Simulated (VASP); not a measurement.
Runs of VASP 6.6.1 on TlBr. It takes space group Pm-3m (No. 221, cubic). The conventional cell has a = 3.995 Å, b = 3.995 Å, c = 3.995 Å, α = 90.00°, β = 90.00°, γ = 90.00°. Tl (site symmetry m-3m) has 8 Br at 3.46 Å and 6 Tl at 3.99 Å within 4.5 Å. Br (site symmetry m-3m) has 8 Tl at 3.46 Å and 6 Br at 3.99 Å within 4.5 Å. 

| level | k mesh | cutoff (eV) | smearing | grid for exact exchange (PRECFOCK) | share of exact exchange | screening parameter | gap on the mesh (eV) | pressure (GPa) |
| --- | --- | --- | --- | --- | --- | --- | --- | --- |
| PBE-based screened hybrid with 100 % exact exchange | 4 × 4 × 4 | 400 | gaussian 0.01 eV | Normal | 1 | 0.5 1/Å | (a) | 0.0 |
| r2SCAN | 4 × 4 × 4 | 550 | methfessel-paxton 0.05 eV | - | - | - | 2.33 | 0.1 |
| r2SCAN | 4 × 4 × 4 | 550 | gaussian 0.01 eV | - | - | - | 2.33 | 0.1 |
| r2SCAN | 2 × 2 × 2 | 550 | gaussian 0.01 eV | - | - | - | 2.21 | (b) |
| r2SCAN | 3 × 3 × 3 | 550 | gaussian 0.01 eV | - | - | - | 4.02 | -0.1 |

Alike in all rows: task single point; potentials or basis VASP PAW PBE potentials, release 64 (Tl_d, Br); no spin polarisation; cell as given.

Q: Fill in the values left out.

A: (a) 3.14; (b) 3.0.

Caveats: some runs use coarse meshes; the PAW data sets were made with another functional, which shifts forces and pressure a little; spin-orbit coupling is left out, which moves the levels of the heavy elements; an odd mesh through Γ misses points on the zone boundary, where band edges can lie (at least some runs).

A k mesh can miss the band edges, and the runs leave out spin-orbit coupling on Br, Tl.

Timing: 5 timed runs behind this (inputs of 2 atoms) needed 41 s to 11 min of wall time each (median 54 s), on one MPI rank of Intel Xeon Platinum 8259CL (Skylake/Cascade Lake). Launch command: `mpirun -np 1 vasp_std > vasp.out`. The hosts were shared with other jobs, which can slow a run.
